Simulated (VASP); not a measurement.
Ca8CO, 10 atoms in the cell. The cell holds a slab with vacuum, 10 atoms: a = 7.813 Å, b = 7.813 Å, c = 21.148 Å, α = 90.00°, β = 90.00°, γ = 120.00°. 

```yaml
Program: VASP 6.6.1
Task: single point
Functional: PBE
Potentials_or_basis: VASP PAW PBE potentials, release 64 (Ca_sv, C, O)
Cutoff: 520 eV
k_mesh: 6 × 6 × 1
Occupations: gaussian, width 0.1 eV
Spin: no spin polarisation
Dipole_correction: yes
Further_INCAR_settings: ALGO = Normal; EDIFF = 1e-06; NBANDS = 56
```

Potentials or basis: VASP PAW PBE potentials, release 64 (Ca_sv, C, O).

Command:

```console
$ cat potpaw_PBE.64/Ca_sv/POTCAR potpaw_PBE.64/C/POTCAR potpaw_PBE.64/O/POTCAR > POTCAR
$ mpirun -np 1 vasp_std > vasp.out
```

Hardware: 1 thread of Intel Xeon 8259CL, with other jobs on the host.

**Question.** How long does it take, and how much memory?

**Answer.** Wall time 42 min on 1 thread of Intel Xeon 8259CL, with other jobs on the host, peak memory 1.2 GiB. Counts: scf iterations 24, k points 7.
